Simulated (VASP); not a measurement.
Ti3AlN4, 8 atoms in the cell. Symmetry: I4/mmm, No. 139, tetragonal system. Conventional cell: a = 4.635 Å, b = 4.635 Å, c = 9.269 Å, α = 90.00°, β = 90.00°, γ = 90.00°. Ti (site symmetry -4m2) has 6 N at 2.32 Å within 3.1 Å. Within 3.1 Å of Ti (site symmetry 4/mmm) lie 6 N at 2.32 Å. Al (site symmetry 4/mmm) has 6 N at 2.32 Å within 3.1 Å. Within 3.1 Å of N (site symmetry mmm) lie 4 Ti at 2.32 Å and 2 Al at 2.32 Å. Within 3.1 Å of N (site symmetry 4mm) lie 5 Ti at 2.32 Å and 1 Al at 2.32 Å. 

```yaml
Program: VASP 6.6.1
Task: single point
Functional: PBE
Potentials_or_basis: VASP PAW PBE potentials, release 64 (Ti_sv, Al, N)
Cutoff: 520 eV
k_mesh: 6 × 6 × 6
Occupations: gaussian, width 0.1 eV
Spin: collinear spin
Starting_moments: "[1.0, 1.0, -1.0, 0.0, 0.0, 0.0, 0.0, 0.0] μB"
Dipole_correction: no
Further_INCAR_settings: ALGO = Normal; EDIFF = 1e-06; NBANDS = 44
```

Potentials or basis: VASP PAW PBE potentials, release 64 (Ti_sv, Al, N).

The run is started by

```bash
$ cat potpaw_PBE.64/Ti_sv/POTCAR potpaw_PBE.64/Al/POTCAR potpaw_PBE.64/N/POTCAR > POTCAR
$ mpirun -np 1 vasp_std > vasp.out
```

Hardware: 1 thread of Intel Xeon 8259CL, with other jobs on the host.

Q: How long does it take, and how much memory?

A: It took 15 min on 1 thread of Intel Xeon 8259CL, with other jobs on the host, peak memory 0.44 GiB. Counts: scf iterations 18, k points 30.
